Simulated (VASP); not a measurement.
Input of a VASP 6.6.1 run:

Contents of INCAR:

```
ALGO     = Normal         # electronic algorithm
EDIFF    = 1E-6           # SCF threshold, eV
ENCUT    = 600            # plane-wave cutoff, eV
GGA      = PE             # functional
GGA_COMPAT= False        
ISIF     = 2              # what is computed and relaxed
ISMEAR   = 0              # smearing method
LASPH    = True           # aspherical terms in the spheres
LCHARG   = False          # write CHGCAR
LREAL    = False          # projectors in reciprocal space
LWAVE    = False          # write WAVECAR
NBANDS   = 34             # bands
NELM     = 120            # most SCF steps
PREC     = Accurate       # precision mode
SIGMA    = 0.1            # smearing width, eV
```

The input KPOINTS:

```
k-points
0
Gamma
  6 6 2
```

The input POSCAR:

```
Hf2TaO3
1.0
    3.2385197800      0.0000000000      0.0000000000
    0.0000000000      3.2385197800      0.0000000000
    0.0000000000      0.0000000000      7.8945164600
Hf Ta O
2 1 3
Direct
    0.0000000000      0.0000000000      0.0094770000
    0.5000000000      0.5000000000      0.4938240100
    0.5000000000      0.5000000000      0.1658110000
    0.0000000000      0.0000000000      0.6709480300
    0.0000000000      0.0000000000      0.3257620000
    0.5000000000      0.5000000000      0.8341779700
```

Potentials or basis: VASP PAW PBE potentials, release 64 (Hf_pv, Ta_pv, O).

The run is started by

```console
$ cat potpaw_PBE.64/Hf_pv/POTCAR potpaw_PBE.64/Ta_pv/POTCAR potpaw_PBE.64/O/POTCAR > POTCAR
$ mpirun -np 1 vasp_std > vasp.out
```

**Question.** What does it give for the pressure?

**Answer.** -1.3 GPa.

**Question.** Estimate the band gap on the k mesh.

**Answer.** Zero (an odd number of electrons rules out a gap without spin polarisation).

**Question.** Predict the largest force.

**Answer.** 10.030 eV/Å.

Forces in eV/Å, atoms in the order of the input:
```
Hf    0.000   0.000 -10.030
Hf    0.000   0.000   7.673
Ta    0.000   0.000   3.281
O     0.000   0.000  -4.061
O     0.000   0.000  -0.162
O     0.000   0.000   3.299
```

Caveat: the k points lie up to 0.40 Å⁻¹ apart, too coarse for converged energies and pressures of a metal; spin-orbit coupling is left out, which moves the levels of the heavy elements; an odd number of electrons without spin polarisation forces a metal; a magnetic or distorted state may lie lower.

The PBE single point behind this (6 atoms in its input) needed 70 s (wall time) on one MPI rank of Intel Xeon (Emerald Rapids). The host was shared with other jobs.
